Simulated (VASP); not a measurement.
# PIr (P6/mmm) in VASP: a series of runs

PIr is run at these levels: PBE; tasks: single point.

Program: VASP 6.6.1. These are calculated values, not measurements. Logs are shortened: lines on timing, memory, paths and dates and some standing lists are left out, and cuts for length are marked.

## Step 1: The cell of the first run

The structure is hexagonal, space group P6/mmm (No. 191). The conventional cell has a = 3.223 Å, b = 3.223 Å, c = 4.196 Å, α = 90.00°, β = 90.00°, γ = 120.00°. P (site symmetry 6/mmm) has 2 Ir at 2.10 Å within 2.8 Å. Ir (site symmetry 6/mmm) has 2 P at 2.10 Å within 2.8 Å.

The cell was generated, and may not be a known phase.

## Step 2: Single point, PBE

The input, INCAR:

```
PREC = Accurate
ENCUT = 500
EDIFF = 1E-6
ISMEAR = 0
SIGMA = 0.1
LREAL = F
LASPH = T
NELM = 120
ALGO = Normal
ISIF = 2
LWAVE = F
LCHARG = F
GGA = PE
NBANDS = 14
GGA_COMPAT = F
```

The input, KPOINTS:

```
regular mesh
0
Gamma
  6 6 4
```

The input, POSCAR:

```
PIr
1.0
    3.2226355500      0.0000000000      0.0000000000
   -1.6113177700      2.7908842500      0.0000000000
    0.0000000000      0.0000000000      4.1964319000
P Ir
1 1
Direct
    0.0000000000      0.0000000000      0.5000000000
    0.0000000000      0.0000000000      0.0000000000
```

Potentials or basis: VASP PAW PBE potentials, release 64 (P, Ir).

The run is started by

```bash
cat potpaw_PBE.64/P/POTCAR potpaw_PBE.64/Ir/POTCAR > POTCAR
mpirun -np 1 vasp_std > vasp.out
```

OUTCAR:

```text
PREC = Accurate
   ENCUT = 500
   EDIFF = 1E-6
   ISMEAR = 0
   LREAL = F
   LASPH = T
   NELM = 120
   ISIF = 2
   GGA = PE

 ion  position               nearest neighbor table
   1  0.000  0.000  0.500-   2 2.10   2 2.10
   2  0.000  0.000  0.000-   1 2.10   1 2.10

  LATTYP: Found a hexagonal cell.
 ALAT       =     3.2226355500
 C/A-ratio  =     1.3021738992

  Lattice vectors:

 A1 = (   3.2226355500,   0.0000000000,   0.0000000000)
 A2 = (  -1.6113177700,   2.7908842500,   0.0000000000)
 A3 = (   0.0000000000,   0.0000000000,   4.1964319000)

Analysis of symmetry for initial positions (statically):
=====================================================================
 Subroutine PRICEL returns:
 Original cell was already a primitive cell.

 Routine SETGRP: Setting up the symmetry group for a
 hexagonal supercell.

 Subroutine GETGRP returns: Found 24 space group operations
 (whereof 24 operations were pure point group operations)
 out of a pool of 24 trial point group operations.

The static configuration has the point symmetry D_6h.

Analysis of symmetry for dynamics (positions and initial velocities):
=====================================================================
 Subroutine PRICEL returns:
 Original cell was already a primitive cell.

 Routine SETGRP: Setting up the symmetry group for a
 hexagonal supercell.

 Subroutine GETGRP returns: Found 24 space group operations
 (whereof 24 operations were pure point group operations)
 out of a pool of 24 trial point group operations.

The dynamic configuration has the point symmetry D_6h.

 Subroutine INISYM returns: Found 24 space group operations
 (whereof 24 operations are pure point group operations),
 and found     1 'primitive' translations

----------------------------------------------------------------------------------------

                                     Primitive cell

  volume of cell :      37.7427

  direct lattice vectors                    reciprocal lattice vectors
     3.222635550  0.000000000  0.000000000     0.310305023  0.179154689  0.000000000
    -1.611317770  2.790884250  0.000000000     0.000000000  0.358309378  0.000000000
     0.000000000  0.000000000  4.196431900     0.000000000  0.000000000  0.238297683

  length of vectors
     3.222635550  3.222635545  4.196431900     0.358309378  0.358309378  0.238297683

  position of ions in fractional coordinates (direct lattice)
     0.000000000  0.000000000  0.500000000
     0.000000000  0.000000000  0.000000000

  ion indices of the primitive-cell ions
   primitive index   ion index
                 1           1
                 2           2

----------------------------------------------------------------------------------------

 KPOINTS: regular mesh

Automatic generation of k-mesh.
 Grid dimensions read from file:
 generate k-points for:    6    6    4

 Generating k-lattice:

  Cartesian coordinates                     Fractional coordinates (reciprocal lattice)
     0.051717504  0.029859115  0.000000000     0.166666667  0.000000000  0.000000000
     0.000000000  0.059718230  0.000000000     0.000000000  0.166666667  0.000000000
     0.000000000  0.000000000  0.059574421     0.000000000  0.000000000  0.250000000

  Length of vectors
     0.059718230  0.059718230  0.059574421

  Shift w.r.t. Gamma in fractional coordinates (k-lattice)
     0.000000000  0.000000000  0.000000000

 Subroutine IBZKPT returns following result:
 ===========================================

 Found     21 irreducible k-points:

 Following reciprocal coordinates:
            Coordinates               Weight
  0.000000  0.000000  0.000000      1.000000
  0.166667  0.000000  0.000000      6.000000
  0.333333 -0.000000  0.000000      6.000000
  0.500000 -0.000000  0.000000      3.000000
  0.166667  0.166667  0.000000      6.000000
  0.333333  0.166667  0.000000     12.000000
[... 13 lines left out ...]
  0.333333  0.166667  0.500000     12.000000
  0.333333  0.333333  0.500000      2.000000
   k-points           NKPTS =     21   k-points in BZ     NKDIM =     21   number of bands    NBANDS=     14
   number of dos      NEDOS =    301   number of ions     NIONS =      2
   total plane-waves  NPLWV =  18432
   dimension x,y,z NGX =    24 NGY =   24 NGZ =   32
   dimension x,y,z NGXF=    48 NGYF=   48 NGZF=   64
   ions per type =               1   1
   NGX,Y,Z   is equivalent  to a cutoff of  12.38, 12.38, 12.68 a.u.
   NGXF,Y,Z  is equivalent  to a cutoff of  24.76, 24.76, 25.35 a.u.
 SYSTEM =  unknown system
   PREC   = accura    normal or accurate (medium, high low for compatibility)
   ISTART =      0    job   : 0-new  1-cont  2-samecut
   ICHARG =      2    charge: 1-file 2-atom 10-const
   ISPIN  =      1    spin polarized calculation?
   LNONCOLLINEAR =      F non collinear calculations
   LSORBIT =      F    spin-orbit coupling
   LASPH  =      T    aspherical Exc in radial PAW
   ENCUT  =  500.0 eV  36.75 Ry    6.06 a.u.   5.88  5.88  7.65*2*pi/ulx,y,z
   NELM   =    120;   NELMIN=  2; NELMDL= -5     # of ELM steps
   EDIFF  = 0.1E-05   stopping-criterion for ELM
   LREAL  =      F    real-space projection
   EDIFFG = 0.1E-04   stopping-criterion for IOM
   NSW    =      0    number of steps for IOM
   IBRION =     -1    ionic relax: 0-MD 1-quasi-New 2-CG
   NFREE  =      0    steps in history (QN), initial steepest desc. (CG)
   ISIF   =      2    stress and relaxation
   ISYM   =      2    0-nonsym 1-usesym 2-fastsym
   POTIM  = 0.5000    time-step for ionic-motion
   TEBEG  =    0.0;   TEEND  =   0.0 temperature during run
   PSTRESS=    0.0 pullay stress
   NELECT =      14.0000    total number of electrons
   NUPDOWN=      -1.0000    fix difference up-down
   EMIN   =  10.00;   EMAX   =-10.00  energy-range for DOS
   EFERMI =   0.00;   METHOD = LEGACY
   ISMEAR =     0;   SIGMA  =   0.10  broadening in eV -4-tet -1-fermi 0-gaus
   EFERMI_NEDOS =   21; number of points for ismear=-14 and -15
   IALGO  =     38    algorithm
   IMIX   =      4    mixing-type and parameters
     AMIX     =   0.40;   BMIX     =  1.00
     AMIX_MAG =   1.60;   BMIX_MAG =  1.00
  volume/ion in A,a.u.               =      18.87       127.35
  Fermi-wavevector in a.u.,A,eV,Ry     =   1.176268  2.222825 18.825122  1.383607
  Thomas-Fermi vector in A             =   2.312635
   LORBIT       =      0    0 simple, 1 ext, 2 COOP (PROOUT), +10 PAW based schemes
   GGA     = PE    functional components
   LHFCALC =     F    Hartree Fock is set to
   AEXX    =    0.0000 exact exchange contribution
   IVDW    =     0    specifies the selected vdW correction
   LEPSILON=     F    determine dielectric tensor
   LRPA    =     F    only Hartree local field effects (RPA)
 non-spin polarized calculation
 Gauss-broadening in eV      SIGMA  =   0.10
  energy-cutoff  :      500.00
  volume of cell :       37.74
 maximum number of plane-waves:       980
 NGX is ok and might be reduce to    24

 number of electron      14.0000001 magnetization

 Free energy of the ion-electron system (eV)
  ---------------------------------------------------
  ext. energy  EPLUGINS =         0.00000000
  ---------------------------------------------------
  free energy    TOTEN  =       -12.60857517 eV

  energy without entropy =      -12.60139495  energy(sigma->0) =      -12.60498506

 E-fermi :   6.0770     XC(G=0): -11.0497

 val. band max:        6.0078716699   @ k =   0.3333   0.3333   0.2500
 cond. band min:       6.0953299175   @ k =   0.1667   0.1667   0.0000
 fundamental gap:      0.0874582475
 Fermi energy:         6.0769527481

 k-point     1 :       0.0000    0.0000    0.0000
  band No.  band energies     occupation
      1      -7.2240      2.00000
      2       1.0849      2.00000
      3       3.2954      2.00000
      4       3.9728      2.00000
      5       3.9728      2.00000
      6       4.1764      2.00000
      7       4.1764      2.00000
      8       7.3921      0.00000
      9       7.9843      0.00000
     10       7.9843      0.00000
     11      16.8108      0.00000
     12      16.8108      0.00000
     13      17.7577      0.00000
     14      17.9225      0.00000

 k-point     2 :       0.1667    0.0000    0.0000
  band No.  band energies     occupation
      1      -6.8889      2.00000
      2       1.4259      2.00000
      3       2.8762      2.00000
      4       3.8467      2.00000
      5       3.8811      2.00000
      6       4.4054      2.00000
      7       4.5565      2.00000
      8       6.3525      0.00010
      9       7.5492      0.00000
     10       8.1567      0.00000
     11      15.3189      0.00000
     12      17.7324      0.00000
     13      18.0657      0.00000
     14      18.9907      0.00000

 k-point     3 :       0.3333   -0.0000    0.0000
  band No.  band energies     occupation
      1      -6.0806      2.00000
      2       1.6385      2.00000
      3       2.4076      2.00000
      4       2.8590      2.00000
      5       3.7040      2.00000
      6       4.9212      2.00000
      7       5.4514      2.00000
      8       5.8447      1.99898
      9       6.8172      0.00000
     10       8.7752      0.00000
     11      14.1237      0.00000
     12      15.8185      0.00000
     13      17.3951      0.00000
     14      19.7701      0.00000

 k-point     4 :       0.5000   -0.0000    0.0000
  band No.  band energies     occupation
      1      -5.5619      2.00000
      2       1.2094      2.00000
      3       2.2294      2.00000
      4       2.3904      2.00000
      5       3.6181      2.00000
      6       5.1339      2.00000
      7       6.1387      0.38249
      8       6.2450      0.01746
      9       6.3379      0.00022
     10      10.8128      0.00000
     11      11.6753      0.00000
     12      13.8108      0.00000
     13      17.0981      0.00000
     14      19.0717      0.00000

 k-point     5 :       0.1667    0.1667    0.0000
  band No.  band energies     occupation
      1      -6.3085      2.00000
      2       1.7264      2.00000
      3       2.5566      2.00000
      4       3.4203      2.00000
      5       3.6459      2.00000
      6       4.6985      2.00000
      7       4.8555      2.00000
      8       6.0953      0.79495
      9       6.5136      0.00000
     10       8.6388      0.00000
     11      15.4179      0.00000
[... 225 lines left out ...]
 k-point    19 :       0.1667    0.1667    0.5000
  band No.  band energies     occupation
      1      -4.4508      2.00000
      2      -1.4491      2.00000
      3       1.4716      2.00000
      4       2.4323      2.00000
      5       2.6805      2.00000
      6       3.7098      2.00000
      7       5.5262      2.00000
      8       8.1386      0.00000
      9       9.3268      0.00000
     10      12.8278      0.00000
     11      14.9006      0.00000
     12      14.9719      0.00000
     13      16.4209      0.00000
     14      18.4356      0.00000

 k-point    20 :       0.3333    0.1667    0.5000
  band No.  band energies     occupation
      1      -3.4028      2.00000
      2      -1.1455      2.00000
      3       0.1887      2.00000
      4       1.8603      2.00000
      5       3.1077      2.00000
      6       4.5888      2.00000
      7       7.0495      0.00000
      8       7.2825      0.00000
      9       8.5801      0.00000
     10       9.5562      0.00000
     11      13.2525      0.00000
     12      14.5427      0.00000
     13      19.2359      0.00000
     14      19.2893      0.00000

 k-point    21 :       0.3333    0.3333    0.5000
  band No.  band energies     occupation
      1      -2.9349      2.00000
      2      -1.0479      2.00000
      3       0.5966      2.00000
      4       0.5966      2.00000
      5       4.0327      2.00000
      6       4.0327      2.00000
      7       7.5554      0.00000
      8       7.5554      0.00000
      9       7.6564      0.00000
     10      10.4138      0.00000
     11      10.4138      0.00000
     12      17.7729      0.00000
     13      17.7729      0.00000
     14      20.2700      0.00000

------------------------ aborting loop because EDIFF is reached ----------------------------------------

  FORCE on cell =-STRESS in cart. coord.  units (eV):
  Direction    XX          YY          ZZ          XY          YZ          ZX
  --------------------------------------------------------------------------------------
  -------------------------------------------------------------------------------------
  Total       -3.8527290     -3.8527290     12.0612862     -0.0000000     -0.0000000      0.0000000
  in kB     -163.5482284   -163.5482280    512.0012340     -0.0000003     -0.0000000      0.0000000
  external PRESSURE =      61.6349259 kB  Pullay stress =       0.0000000 kB

 VOLUME and BASIS-vectors are now :
 -----------------------------------------------------------------------------
  energy-cutoff  :      500.00
  volume of cell :       37.74
      direct lattice vectors                 reciprocal lattice vectors
     3.222635550  0.000000000  0.000000000     0.310305023  0.179154689  0.000000000
    -1.611317770  2.790884250  0.000000000     0.000000000  0.358309378  0.000000000
     0.000000000  0.000000000  4.196431900     0.000000000  0.000000000  0.238297683

 POSITION                                       TOTAL-FORCE (eV/Angst)
 -----------------------------------------------------------------------------------
      0.00000      0.00000      2.09822         0.000000      0.000000      0.000000
      0.00000      0.00000      0.00000        -0.000000      0.000000      0.000000
 -----------------------------------------------------------------------------------
    total drift:                                0.000000      0.000000     -0.000000

  FREE ENERGIE OF THE ION-ELECTRON SYSTEM (eV)
  ---------------------------------------------------
  free  energy   TOTEN  =       -12.6085751670 eV

  energy  without entropy=      -12.6013949538  energy(sigma->0) =      -12.60498506
```

It took 6.6 s on 1 thread of Intel Xeon (Emerald Rapids), shared host; peak memory 0.15 GiB.

Results:

```yaml
Free_energy: -12.6086 eV
Pressure: 6.2 GPa
Band_gap_on_the_k_mesh: zero (bands 7 and 8 overlap by 2.13 eV)
```

Caveat: the k points lie up to 0.38 Å⁻¹ apart, too coarse for converged energies and pressures of a metal; spin-orbit coupling is left out, which moves the levels of the heavy elements.

## Step 3: Single point, PBE

This run uses another cell than the first one, of 15.09 Å³/atom.

The input, INCAR:

```
PREC     = Accurate       # precision mode
ENCUT    = 500            # plane-wave cutoff, eV
EDIFF    = 1E-6           # SCF threshold, eV
ISMEAR   = 0              # smearing method
SIGMA    = 0.1            # smearing width, eV
LREAL    = F              # projectors in reciprocal space
LASPH    = T              # aspherical terms in the spheres
NELM     = 120            # most SCF steps
ALGO     = Normal         # electronic algorithm
ISIF     = 2              # what is computed and relaxed
LWAVE    = F              # write WAVECAR
LCHARG   = T              # write CHGCAR
GGA      = PE             # functional
LELF     = T              # ELF
LVHAR    = T            
NBANDS   = 14             # bands
GGA_COMPAT= F
```

The input, KPOINTS:

```
regular mesh
0
Gamma
  24 24 12
```

The input, POSCAR:

```
PIr
1.0
    2.7448680329      0.0000000000      0.0000000000
   -1.3724340165      2.3771254465      0.0000000000
    0.0000000000      0.0000000000      4.6244510678
P Ir
1 1
Direct
    0.0000000000      0.0000000000      0.5000000000
    0.0000000000      0.0000000000      0.0000000000
```

Potentials or basis: VASP PAW PBE potentials, release 64 (P, Ir).

The run is started by

```bash
cat potpaw_PBE.64/P/POTCAR potpaw_PBE.64/Ir/POTCAR > POTCAR
mpirun -np 1 vasp_std > vasp.out
```

Wall time 2.4 min (1 thread of Intel Xeon 8481C, shared host); peak memory 0.29 GiB.

Results (log left out):

- Free energy: -13.8981 eV
- Pressure: 0.3 GPa
- Band gap on the k mesh: zero (bands 7 and 8 overlap by 3.29 eV)

Stress tensor (GPa, compression positive):
```
0.05 0.00 0.00
0.00 0.05 0.00
0.00 0.00 0.94
```

Levels at points of the mesh, in eV from the Fermi level:
```
           k point  band 5  band 6  band 7  band 8  band 9  band 10
(0.00, 0.00, 0.00)   -2.38   -0.73   -0.19   -0.19    6.02     6.02
(0.50, 0.00, 0.00)   -1.04   -0.80    0.61    1.83    2.72     3.70
(0.00, 0.00, 0.50)   -2.37   -0.40   -0.40    5.70    7.03     7.03
(0.50, 0.00, 0.50)   -1.52   -1.37    0.56    1.83    4.22     4.86
```

Caveat: spin-orbit coupling is left out, which moves the levels of the heavy elements.

The gap in the log of VASP goes by the Fermi energy; the results here count the filled bands.